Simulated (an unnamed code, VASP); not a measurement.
## Ba in VASP and in the unnamed code

```
Ba
1.0
    -2.61774    2.61774    2.61774
     2.61774   -2.61774    2.61774
     2.61774    2.61774   -2.61774
Ba
1
Direct
  0.00000 0.00000 0.00000
```

Alike in both runs: task single point; functional BLYP; k mesh 14 × 14 × 14; occupations fermi-dirac, width 0.1 eV; no spin polarisation.

|  | VASP | unnamed code |
| --- | --- | --- |
| version | VASP 6.6.1 | unnamed code |
| potentials or method | VASP PAW PBE potentials, release 64 (Ba_sv) | plane waves (420 eV) with PAW, scalar-relativistic |
| plane-wave cutoff (eV) | 520 | 420 |
| valence electrons in the cell | 10 | 10 |

```tsv
	VASP	unnamed code	unnamed code less VASP
pressure (GPa)	-0.5	-0.5	-0.03
```

VASP's potentials were made for PBE, not for BLYP.

Spin-orbit coupling is off throughout.
